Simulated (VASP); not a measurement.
# Ti14CuN16 (a cell with a defect) in VASP: single point with PBEsol

Aim: the single point of Ti14CuN16 (a cell with a defect) with PBEsol.

Everything below comes from runs of VASP 6.6.1. Logs are shortened: lines on timing, memory, paths and dates and some standing lists are left out, and cuts for length are marked.

### 1 The cell of the first run

The cell holds a defect, 31 atoms: a = 7.355 Å, b = 7.355 Å, c = 7.355 Å, α = 109.47°, β = 109.47°, γ = 109.47°.

### 2 Single point, PBEsol

The input, INCAR:

```
ALGO = Normal
EDIFF = 1E-6
ENCUT = 520
GGA = PS
GGA_COMPAT = F
ISIF = 2
ISMEAR = 1
LASPH = T
LCHARG = F
LREAL = Auto
LWAVE = F
NBANDS = 150
NELM = 120
PREC = Accurate
SIGMA = 0.1
```

The input, KPOINTS:

```
k-points
0
Gamma
  3 3 3
```

The input, POSCAR:

```
Ti14CuN16
1.0
   -4.2465873400      4.2465873400      4.2465873400
    4.2465873400     -4.2465873400      4.2465873400
    4.2465873400      4.2465873400     -4.2465873400
Cu Ti N
1 14 16
Direct
    0.0469901900      0.0944621400      0.0477340100
   -0.0049299400      0.2508346400      0.7522998700
    0.0078288600      0.5004108300      0.4929537200
    0.0037070800      0.7440782000      0.2466041500
    0.2399866400     -0.0066863700      0.7536699000
    0.2555088200      0.2507957300      0.4996508100
    0.2459179300      0.7440841300      0.0043321300
    0.4905429000     -0.0186027200      0.4912384900
    0.4989001500      0.2508093000      0.2560965400
    0.4922979400      0.5004357700      0.0085053100
    0.4978466300      0.7440889800      0.7407702500
    0.7530094400     -0.0067766300      0.2405955900
    0.7515141200      0.2507977800     -0.0043412500
    0.7552818200      0.5109004400      0.7559856600
    0.7401396700      0.7440716200      0.4985495500
   -0.0014133300     -0.0025327200      0.4992601900
   -0.0135321400      0.2507769700      0.2646990100
   -0.0064053000      0.4957761700     -0.0057415400
   -0.0037510900      0.7361646000      0.7402860800
    0.2505911500     -0.0056867200      0.2512631200
    0.2639685500      0.2507313900     -0.0128502600
    0.2474884700      0.4952635200      0.7481519500
    0.2506391800      0.7572701400      0.5070255100
    0.4985848200     -0.0025364600     -0.0007384500
    0.4996782100      0.2467912800      0.7474659900
    0.5018854800      0.4957899500      0.5025503800
    0.5063974500      0.7573431000      0.2513306900
    0.7434398700     -0.0056943100      0.7441087400
    0.7468104600      0.2468045700      0.5003548800
    0.7474939000      0.4952685800      0.2481691300
    0.7396380600      0.7362267700     -0.0030405500
```

Potentials or basis: VASP PAW PBE potentials, release 64 (Cu, Ti_sv, N).

Launch:

```bash
cat potpaw_PBE.64/Cu/POTCAR potpaw_PBE.64/Ti_sv/POTCAR potpaw_PBE.64/N/POTCAR > POTCAR
mpirun -np 1 vasp_std > vasp.out
```

OUTCAR:

```text
EDIFF = 1E-6
   ENCUT = 520
   GGA = PS
   ISIF = 2
   ISMEAR = 1
   LASPH = T
   LREAL = Auto
   NELM = 120
   PREC = Accurate

 ion  position               nearest neighbor table
   1  0.047  0.094  0.048-  17 1.91  21 1.91  28 2.24  20 2.24   2 2.76  13 2.76   9 2.76   6 2.76

   2  0.995  0.251  0.752-  18 2.07  29 2.11  28 2.12  22 2.13  21 2.15  16 2.17   1 2.76
   3  0.008  0.500  0.493-  17 1.95  23 2.07  19 2.10  30 2.13  22 2.13  29 2.22
   4  0.004  0.744  0.247-  18 2.08  20 2.09  23 2.10  31 2.15  30 2.15  16 2.17   7 2.91
   5  0.240  0.993  0.754-  21 1.99  19 2.07  23 2.10  16 2.12  24 2.13  25 2.21
   6  0.256  0.251  0.500-  26 2.07  25 2.11  20 2.12  22 2.13  17 2.15  16 2.17   1 2.76
   7  0.246  0.744  0.004-  18 2.08  20 2.09  27 2.10  19 2.15  22 2.15  24 2.17   4 2.91
   8  0.491  0.981  0.491-  23 2.04  27 2.04  20 2.09  28 2.09  25 2.18  29 2.18
   9  0.499  0.251  0.256-  26 2.07  29 2.11  20 2.12  30 2.13  21 2.15  24 2.17   1 2.76
  10  0.492  0.500  0.009-  21 1.95  27 2.07  31 2.10  22 2.13  30 2.13  25 2.22
  11  0.498  0.744  0.741-  26 2.08  28 2.09  23 2.10  31 2.15  22 2.15  24 2.17  15 2.91
  12  0.753  0.993  0.241-  17 1.99  31 2.07  27 2.10  16 2.12  24 2.12  29 2.21
  13  0.752  0.251  0.996-  18 2.07  25 2.11  28 2.12  30 2.13  17 2.15  24 2.17   1 2.76
  14  0.755  0.511  0.756-  19 2.05  31 2.05  18 2.09  26 2.09  25 2.17  29 2.17
  15  0.740  0.744  0.499-  26 2.08  28 2.09  27 2.10  19 2.15  30 2.15  16 2.17  11 2.91
  16  0.999  0.997  0.499-   5 2.12  12 2.12   6 2.17   2 2.17  15 2.17   4 2.17
  17  0.986  0.251  0.265-   1 1.91   3 1.95  12 1.99   6 2.15  13 2.15
  18  0.994  0.496  0.994-   2 2.07  13 2.07   4 2.08   7 2.08  14 2.09
  19  0.996  0.736  0.740-  14 2.05   5 2.07   3 2.10  15 2.15   7 2.15
  20  0.251  0.994  0.251-   4 2.09   7 2.09   8 2.09   6 2.12   9 2.12   1 2.24
  21  0.264  0.251  0.987-   1 1.91  10 1.95   5 1.99   9 2.15   2 2.15
  22  0.247  0.495  0.748-  10 2.13   3 2.13   6 2.13   2 2.13  11 2.15   7 2.15
  23  0.251  0.757  0.507-   8 2.04   3 2.07   5 2.10  11 2.10   4 2.10
  24  0.499  0.997  0.999-  12 2.12   5 2.13   9 2.17  13 2.17   7 2.17  11 2.17
  25  0.500  0.247  0.747-   6 2.11  13 2.11  14 2.17   8 2.18   5 2.21  10 2.22
  26  0.502  0.496  0.503-   9 2.07   6 2.07  15 2.08  11 2.08  14 2.09
  27  0.506  0.757  0.251-   8 2.04  10 2.07  12 2.10   7 2.10  15 2.10
  28  0.743  0.994  0.744-  11 2.09  15 2.09   8 2.09  13 2.12   2 2.12   1 2.24
  29  0.747  0.247  0.500-   9 2.11   2 2.11  14 2.17   8 2.18  12 2.21   3 2.22
  30  0.747  0.495  0.248-   3 2.13  10 2.13   9 2.13  13 2.13  15 2.15   4 2.15
  31  0.740  0.736  0.997-  14 2.05  12 2.07  10 2.10  11 2.15   4 2.15

  LATTYP: Found a body centered cubic cell.
 ALAT       =     8.4931746800

  Lattice vectors:

 A1 = (  -4.2465873400,   4.2465873400,   4.2465873400)
 A2 = (   4.2465873400,  -4.2465873400,   4.2465873400)
 A3 = (   4.2465873400,   4.2465873400,  -4.2465873400)

Analysis of symmetry for initial positions (statically):
=====================================================================
 Subroutine PRICEL returns:
 Original cell was already a primitive cell.

[... 184 lines left out ...]
   EFERMI_NEDOS =   21; number of points for ismear=-14 and -15
   IALGO  =     38    algorithm
   IMIX   =      4    mixing-type and parameters
     AMIX     =   0.40;   BMIX     =  1.00
     AMIX_MAG =   1.60;   BMIX_MAG =  1.00
  volume/ion in A,a.u.               =       9.88        66.68
  Fermi-wavevector in a.u.,A,eV,Ry     =   1.548037  2.925366 32.605258  2.396419
  Thomas-Fermi vector in A             =   2.653045
   LORBIT       =      0    0 simple, 1 ext, 2 COOP (PROOUT), +10 PAW based schemes
   GGA     = PS    functional components
   LHFCALC =     F    Hartree Fock is set to
   AEXX    =    0.0000 exact exchange contribution
   IVDW    =     0    specifies the selected vdW correction
   LEPSILON=     F    determine dielectric tensor
   LRPA    =     F    only Hartree local field effects (RPA)
 non-spin polarized calculation
 Methfessel and Paxton  Order N= 1 SIGMA  =   0.10
  energy-cutoff  :      520.00
  volume of cell :      306.32
 maximum number of plane-waves:      8250
   NGX = 27   NGY = 27   NGZ = 27

 number of electron     259.0000012 magnetization

 Free energy of the ion-electron system (eV)
  ---------------------------------------------------
  ext. energy  EPLUGINS =         0.00000000
  ---------------------------------------------------
  free energy    TOTEN  =      -310.90711902 eV

  energy without entropy =     -310.90033224  energy(sigma->0) =     -310.90485676

 E-fermi :  10.1005     XC(G=0): -12.8656

 val. band max:       10.0972159968   @ k =   0.3333   0.3333  -0.3333
 cond. band min:      10.1078771142   @ k =  -0.3333  -0.3333  -0.3333
 fundamental gap:      0.0106611174
 Fermi energy:        10.1004955522

 k-point     1 :       0.0000    0.0000    0.0000
  band No.  band energies     occupation
      1     -47.6019      2.00000
      2     -47.5734      2.00000
      3     -47.5637      2.00000
      4     -47.5539      2.00000
      5     -47.5174      2.00000
      6     -47.5173      2.00000
[... 2005 lines left out ...]
    140      11.3557     -0.00000
    141      11.3975     -0.00000
 [bands above 141 left out]

------------------------ aborting loop because EDIFF is reached ----------------------------------------

  FORCE on cell =-STRESS in cart. coord.  units (eV):
  Direction    XX          YY          ZZ          XY          YZ          ZX
  --------------------------------------------------------------------------------------
  -------------------------------------------------------------------------------------
  Total      -14.9061603    -18.3887637    -14.9297685     -0.0016033     -0.0059401      0.3385726
  in kB      -77.9643741    -96.1795944    -78.0878531     -0.0083859     -0.0310689      1.7708517
  external PRESSURE =     -84.0772738 kB  Pullay stress =       0.0000000 kB

 VOLUME and BASIS-vectors are now :
 -----------------------------------------------------------------------------
  energy-cutoff  :      520.00
  volume of cell :      306.32
      direct lattice vectors                 reciprocal lattice vectors
    -4.246587340  4.246587340  4.246587340     0.000000000  0.117741603  0.117741603
     4.246587340 -4.246587340  4.246587340     0.117741603  0.000000000  0.117741603
     4.246587340  4.246587340 -4.246587340     0.117741603  0.117741603  0.000000000

 POSITION                                       TOTAL-FORCE (eV/Angst)
 -----------------------------------------------------------------------------------
      0.40430      0.00111      0.39798         0.058007      0.000670      0.059604
      0.03425      6.35517      2.09614        -0.018700     -0.015288      0.006875
      4.18516      0.00158      0.06491        -0.003533     -0.000321     -0.025563
      4.19128     -2.09682      2.12831         0.006862     -0.009014      0.005006
      6.39959      0.00146      2.03679        -0.008904     -0.001182     -0.002050
      2.10180      2.14183      0.02826         0.009615      0.004143     -0.018547
[... 23 lines left out ...]
     -0.01722      2.12497      4.22363        -0.001768     -0.001957     -0.002240
      4.21919      4.24816      2.03371         0.006099      0.000783     -0.029501
 -----------------------------------------------------------------------------------
    total drift:                               -0.022100     -0.001411     -0.017759

  FREE ENERGIE OF THE ION-ELECTRON SYSTEM (eV)
  ---------------------------------------------------
  free  energy   TOTEN  =      -310.9071190160 eV

  energy  without entropy=     -310.9003322432  energy(sigma->0) =     -310.90485676
```

stdout:

```text
POSCAR found type information on POSCAR CuTiN
 POSCAR found :  3 types and      31 ions
 scaLAPACK will be used
 -----------------------------------------------------------------------------
|                                                                             |
|                                                                             |
|     You enforced a specific xc type in the INCAR file but a different       |
|     I HOPE YOU KNOW WHAT YOU ARE DOING!                                     |
|                                                                             |
 -----------------------------------------------------------------------------

 LDA part: xc-table for (Slater+PW92), standard interpolation
 POSCAR, INCAR and KPOINTS ok, starting setup
 FFT: planning ... GRIDC
 FFT: planning ... GRID_SOFT
 FFT: planning ... GRID
 WAVECAR not read
 entering main loop
```

It took 76 min on 1 thread of Intel Xeon 8259CL, shared host; peak memory 0.69 GiB.

Results:

```yaml
Free_energy: -310.9071 eV
Pressure: -8.4 GPa
Largest_force: 0.085 eV/Å
Band_gap_on_the_k_mesh: zero (an odd number of electrons rules out a gap without spin polarisation)
```

Forces on the atoms (eV/Å):
```
Cu   0.058  0.001  0.060
Ti  -0.019 -0.015  0.007
Ti  -0.004  0.000 -0.026
Ti   0.007 -0.009  0.005
Ti  -0.009 -0.001 -0.002
Ti   0.010  0.004 -0.019
Ti   0.002 -0.013  0.009
Ti   0.010  0.000  0.016
Ti  -0.020  0.016  0.007
Ti  -0.030  0.000 -0.002
Ti   0.004  0.010  0.003
Ti   0.003  0.002 -0.010
Ti   0.013 -0.004 -0.020
Ti  -0.015 -0.002 -0.015
Ti   0.002  0.012  0.006
N    0.002  0.000  0.002
N   -0.074 -0.001 -0.022
N    0.004 -0.083  0.002
N   -0.026  0.001  0.012
N    0.008  0.008  0.009
N   -0.020  0.000 -0.070
N    0.000  0.000 -0.003
N    0.065 -0.001  0.004
N    0.003 -0.001  0.003
N    0.007  0.001  0.000
N    0.002  0.085  0.001
N    0.000  0.000  0.062
N    0.010 -0.009  0.009
N    0.002  0.001  0.004
N   -0.002 -0.002 -0.002
N    0.006  0.001 -0.030
```

Stress tensor (GPa, compression positive):
```
-7.80  0.00  0.18
 0.00 -9.62  0.00
 0.18  0.00 -7.81
```

Caveat: the PAW data sets were made with another functional, which shifts forces and pressure a little. With open d or f shells a metallic result of PBEsol can be an artefact of self-interaction; +U or a hybrid may open a gap.
